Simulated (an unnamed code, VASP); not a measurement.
Ag in VASP and in the unnamed code

The input INCAR:

```
SYSTEM = Ag
PREC = Accurate
ENCUT = 520
EDIFF = 1E-6
ISMEAR = -1
SIGMA = 0.01
LREAL = .FALSE.
LASPH = .TRUE.
NELM = 80
ALGO = Normal
ISIF = 2
LWAVE = .FALSE.
LCHARG = .FALSE.
GGA = CA
NBANDS = 12
```

File KPOINTS:

```
regular mesh
0
G
  13 13 13
  0 0 0
```

File POSCAR:

```
Ag
1.0
    0.0000000000      1.9996579419      1.9996579419
    1.9996579419      0.0000000000      1.9996579419
    1.9996579419      1.9996579419      0.0000000000
Ag
1
Direct
    0.0000000000      0.0000000000      0.0000000000
```

Input for the unnamed code:

```yaml
crystal:
  lattice:
    - [0.0, 1.9996579419, 1.9996579419]
    - [1.9996579419, 0.0, 1.9996579419]
    - [1.9996579419, 1.9996579419, 0.0]
  atoms:
    - { symbol: Ag, position: [0.0, 0.0, 0.0] }
hamiltonian:
  xc: lda
  pseudopotentials:
    kind: paw
    paw:
      Ag: "pseudopotentials/Ag.paw"
basis:
  ecutwfc: 420
  fft_grid_basis: typed
kpoints:
  mp_grid: { grid: [13, 13, 13], shift: [0, 0, 0] }
magnetization:
  spin_polarized: false
scf:
  occupations: { method: fermi_dirac, width: 0.01 }
  lower_state_search: "off"
output:
  stress: true
```

Alike in both runs: task single point; functional LDA; k mesh 13 × 13 × 13; occupations fermi-dirac, width 0.01 eV; no spin polarisation.

```csv
,VASP,unnamed code
version,VASP 6.6.1,unnamed code
potentials or method,"VASP PAW LDA potentials, release 64 (Ag), cutoff 520 eV","plane waves (420 eV) with PAW, scalar-relativistic"
valence electrons in the cell,11,19
```

The unnamed code gave:

| Property | Result |
| --- | --- |
| pressure (GPa) | -0.1 |

Question: Which values does VASP return?

Answer: Pressure (GPa): 0.1.

LDA's correlation is that of Perdew and Zunger in VASP and of Perdew and Wang (1992) in the unnamed code. VASP's potentials hold 11 valence electrons a cell and the unnamed code's 19, so a difference there can come from the potentials and not from the codes.

Time and hardware:

|  | VASP | unnamed code |
| --- | --- | --- |
| wall time | not given | 0.6 s |
| run on | 1 core | 2 threads |
| processor | Intel Xeon Platinum 8488C (Sapphire Rapids) | Intel Xeon 6975P-C (Granite Rapids) |
| launch command | `mpirun -np 1 vasp_std > vasp.out` | `dft run input.yaml --threads 2 --pin off --max-ram 5120MiB --backend cpu --events-out ev --progress --plain --runs-dir out` |

Each run was timed once on a shared host, so it is rough. A run may also have computed things that aren't shown. The unnamed code was a development build. These times show the scale of the cost.
